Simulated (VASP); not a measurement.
# ZnSe (R3m) in VASP: a series of runs, part 2 of 2

VASP 6.6.1. The steps go on from the part before.

## 4. Relaxation of the atoms, PBEsol (strained cell)

INCAR

```
PREC     = Accurate       # precision mode
ENCUT    = 450            # plane-wave cutoff, eV
EDIFF    = 1E-7           # SCF threshold, eV
ISMEAR   = 0              # smearing method
SIGMA    = 0.02           # smearing width, eV
LREAL    = False          # projectors in reciprocal space
LASPH    = True           # aspherical terms in the spheres
NELM     = 120            # most SCF steps
ALGO     = Normal         # electronic algorithm
ISIF     = 2              # what is computed and relaxed
LWAVE    = False          # write WAVECAR
LCHARG   = False          # write CHGCAR
GGA      = PS             # functional
IBRION   = 2              # ionic algorithm
NSW      = 60             # ionic steps
EDIFFG   = -0.002         # ionic threshold
GGA_COMPAT= False        
NELMIN   = 4
```

KPOINTS

```
Automatic mesh
0
Gamma
  9 9 9
```

POSCAR

```
ZnSe
1.0
    0.0464879876      2.8496861263      2.8496861263
    2.8496861263      0.0464879876      2.8496861263
    2.8496861263      2.8496861263      0.0464879876
Zn Se
1 1
Direct
    0.0013984392      0.0013984392      0.0013984392
    0.2486015608      0.2486015608      0.2486015608
```

Potentials or basis: VASP PAW PBE potentials, release 64 (Zn, Se).

Launch:

```
$ cat potpaw_PBE.64/Zn/POTCAR potpaw_PBE.64/Se/POTCAR > POTCAR
$ mpirun -np 1 vasp_std > vasp.out
```

OUTCAR:

```text
PREC = Accurate
   ENCUT = 450
   EDIFF = 1E-7
   ISMEAR = 0
   LREAL = False
   LASPH = True
   NELM = 120
   ISIF = 2
   GGA = PS
   IBRION = 2
   NSW = 60
   EDIFFG = -0.002
   NELMIN = 4

 ion  position               nearest neighbor table
   1  0.001  0.001  0.001-   2 2.44   2 2.44   2 2.44   2 2.46
   2  0.249  0.249  0.249-   1 2.44   1 2.44   1 2.44   1 2.46

  LATTYP: Found a trigonal (rhomboedric) cell.
 ALAT       =     4.0303328857
 COS(alpha) =     0.5162446781

  Lattice vectors:

 A1 = (   0.0464879876,   2.8496861263,   2.8496861263)
 A2 = (   2.8496861263,   0.0464879876,   2.8496861263)
 A3 = (   2.8496861263,   2.8496861263,   0.0464879876)

Analysis of symmetry for initial positions (statically):
=====================================================================
 Subroutine PRICEL returns:
 Original cell was already a primitive cell.

 Routine SETGRP: Setting up the symmetry group for a
 trigonal (rhombohedral) supercell.

 Subroutine GETGRP returns: Found  6 space group operations
 (whereof  6 operations were pure point group operations)
 out of a pool of 12 trial point group operations.

The static configuration has the point symmetry C_3v.

Analysis of symmetry for dynamics (positions and initial velocities):
=====================================================================
 Subroutine PRICEL returns:
 Original cell was already a primitive cell.

 Routine SETGRP: Setting up the symmetry group for a
 trigonal (rhombohedral) supercell.

 Subroutine GETGRP returns: Found  6 space group operations
 (whereof  6 operations were pure point group operations)
 out of a pool of 12 trial point group operations.

The dynamic configuration has the point symmetry C_3v.

 Subroutine INISYM returns: Found  6 space group operations
 (whereof  6 operations are pure point group operations),
 and found     1 'primitive' translations

----------------------------------------------------------------------------------------

                                     Primitive cell

  volume of cell :      45.1505

  direct lattice vectors                    reciprocal lattice vectors
     0.046487988  2.849686126  2.849686126    -0.179810817  0.176924580  0.176924580
     2.849686126  0.046487988  2.849686126     0.176924580 -0.179810817  0.176924580
     2.849686126  2.849686126  0.046487988     0.176924580  0.176924580 -0.179810817

  length of vectors
     4.030332886  4.030332886  4.030332886     0.308117744  0.308117744  0.308117744

  position of ions in fractional coordinates (direct lattice)
     0.001398439  0.001398439  0.001398439
     0.248601561  0.248601561  0.248601561

  ion indices of the primitive-cell ions
   primitive index   ion index
                 1           1
                 2           2

[... 106 lines left out ...]
  volume of cell :       45.15
 maximum number of plane-waves:       991
   NGX = 13   NGY = 13   NGZ = 13

--------------------------------------- Ionic step        1  -------------------------------------------

 number of electron      18.0000003 magnetization

 Free energy of the ion-electron system (eV)
  ---------------------------------------------------
  ext. energy  EPLUGINS =         0.00000000
  ---------------------------------------------------
  free energy    TOTEN  =        -6.76820073 eV

  energy without entropy =       -6.76820073  energy(sigma->0) =       -6.76820073

------------------------ aborting loop because EDIFF is reached ----------------------------------------

  FORCE on cell =-STRESS in cart. coord.  units (eV):
  Direction    XX          YY          ZZ          XY          YZ          ZX
  --------------------------------------------------------------------------------------
  -------------------------------------------------------------------------------------
  Total       -0.1377375     -0.1377375     -0.1377375     -0.1837048     -0.1837048     -0.1837048
  in kB       -4.8876500     -4.8876500     -4.8876500     -6.5188116     -6.5188116     -6.5188116
  external PRESSURE =      -4.8876500 kB  Pullay stress =       0.0000000 kB

 VOLUME and BASIS-vectors are now :
 -----------------------------------------------------------------------------
  energy-cutoff  :      450.00
  volume of cell :       45.15
      direct lattice vectors                 reciprocal lattice vectors
     0.046487988  2.849686126  2.849686126    -0.179810817  0.176924580  0.176924580
     2.849686126  0.046487988  2.849686126     0.176924580 -0.179810817  0.176924580
     2.849686126  2.849686126  0.046487988     0.176924580  0.176924580 -0.179810817

 POSITION                                       TOTAL-FORCE (eV/Angst)
 -----------------------------------------------------------------------------------
      0.00804      0.00804      0.00804        -0.001836     -0.001836     -0.001836
      1.42843      1.42843      1.42843         0.001836      0.001836      0.001836
 -----------------------------------------------------------------------------------
    total drift:                               -0.000195     -0.000195     -0.000194

  FREE ENERGIE OF THE ION-ELECTRON SYSTEM (eV)
  ---------------------------------------------------
  free  energy   TOTEN  =        -6.7682007341 eV

  energy  without entropy=       -6.7682007341  energy(sigma->0) =       -6.76820073

--------------------------------------- Ionic step        2  -------------------------------------------

 number of electron      18.0000003 magnetization

 Free energy of the ion-electron system (eV)
  ---------------------------------------------------
  ext. energy  EPLUGINS =         0.00000000
  ---------------------------------------------------
  free energy    TOTEN  =        -6.76820152 eV

  energy without entropy =       -6.76820152  energy(sigma->0) =       -6.76820152

 E-fermi :   1.7402     XC(G=0):  -9.5633

 val. band max:        1.6071567867   @ k =   0.0000   0.0000   0.0000
 cond. band min:       2.7498779822   @ k =   0.0000   0.0000   0.0000
 fundamental gap:      1.1427211955
 Fermi energy:         1.7401725923

 k-point     1 :       0.0000    0.0000    0.0000
  band No.  band energies     occupation
      1     -11.7802      2.00000
      2      -5.0360      2.00000
      3      -5.0241      2.00000
      4      -5.0241      2.00000
      5      -4.6499      2.00000
      6      -4.6499      2.00000
      7       1.4535      2.00000
      8       1.6072      2.00000
      9       1.6072      2.00000
     10       2.7499      0.00000
     11       7.1051      0.00000
     12       7.3888      0.00000
     13       7.3888      0.00000
[... 354 lines left out ...]
  band No.  band energies     occupation
      1     -10.7312      2.00000
      2      -5.0128      2.00000
      3      -4.7825      2.00000
      4      -4.7764      2.00000
      5      -4.6013      2.00000
      6      -4.5145      2.00000
      7      -3.1245      2.00000
      8      -0.7094      2.00000
      9      -0.5404      2.00000
     10       4.4004      0.00000
     11       5.0178      0.00000
     12      11.8214      0.00000
     13      12.4110      0.00000

 [... further k-points ...]
[... 5 lines left out ...]
  --------------------------------------------------------------------------------------
  -------------------------------------------------------------------------------------
  Total       -0.1364454     -0.1364454     -0.1364454     -0.1846244     -0.1846244     -0.1846244
  in kB       -4.8417981     -4.8417981     -4.8417981     -6.5514440     -6.5514440     -6.5514440
  external PRESSURE =      -4.8417981 kB  Pullay stress =       0.0000000 kB

 VOLUME and BASIS-vectors are now :
 -----------------------------------------------------------------------------
  energy-cutoff  :      450.00
  volume of cell :       45.15
      direct lattice vectors                 reciprocal lattice vectors
     0.046487988  2.849686126  2.849686126    -0.179810817  0.176924580  0.176924580
     2.849686126  0.046487988  2.849686126     0.176924580 -0.179810817  0.176924580
     2.849686126  2.849686126  0.046487988     0.176924580  0.176924580 -0.179810817

 POSITION                                       TOTAL-FORCE (eV/Angst)
 -----------------------------------------------------------------------------------
      0.00795      0.00795      0.00795        -0.000874     -0.000874     -0.000874
      1.42852      1.42852      1.42852         0.000874      0.000874      0.000874
 -----------------------------------------------------------------------------------
    total drift:                               -0.000186     -0.000186     -0.000185

  FREE ENERGIE OF THE ION-ELECTRON SYSTEM (eV)
  ---------------------------------------------------
  free  energy   TOTEN  =        -6.7682015177 eV

  energy  without entropy=       -6.7682015177  energy(sigma->0) =       -6.76820152

 reached required accuracy - stopping structural energy minimisation
```

It took 75 s on 1 thread of Intel Xeon 8259CL, shared host; peak memory 0.19 GiB.

Results:

| Quantity | Value |
| --- | --- |
| Free energy | -6.7682 eV |
| Energy gained by relaxing | 0.0 meV/atom |
| Ionic steps | 2 |
| Pressure after relaxing | -0.5 GPa |
| Band gap on the k mesh | 1.14 eV |

Stress tensor (GPa, compression positive):
```
-0.48 -0.66 -0.66
-0.66 -0.48 -0.66
-0.66 -0.66 -0.48
```

Final structure:
```xyz
2
Lattice="0.0465 2.8497 2.8497 2.8497 0.0465 2.8497 2.8497 2.8497 0.0465" Properties=species:S:1:pos:R:3 pbc="T T T"
Zn    0.0079    0.0079    0.0079
Se    1.4285    1.4285    1.4285
```

Caveat: the cell differs from its parent crystal (strained cell); the PAW data sets were made with another functional, which shifts forces and pressure a little.

## 5. The runs side by side

| task | cell | cutoff (eV) | smearing | gap on the mesh (eV) | pressure (GPa) |
| --- | --- | --- | --- | --- | --- |
| single point | as given | 500 | gaussian 0.02 eV | 1.14 | -0.4 |
| single point | as given | 500 | gaussian 0.01 eV | 1.14 | -0.4 |
| relaxation of the atoms | atoms relaxed | 450 | gaussian 0.02 eV | 1.14 | -0.5 |

Alike in all rows: level PBEsol; potentials or basis VASP PAW PBE potentials, release 64 (Zn, Se); no spin polarisation; k mesh 9 × 9 × 9.

Caveats: the PAW data sets were made with another functional, which shifts forces and pressure a little.

Total energies depend on the potentials used, so only differences within one code and one set of settings carry meaning.
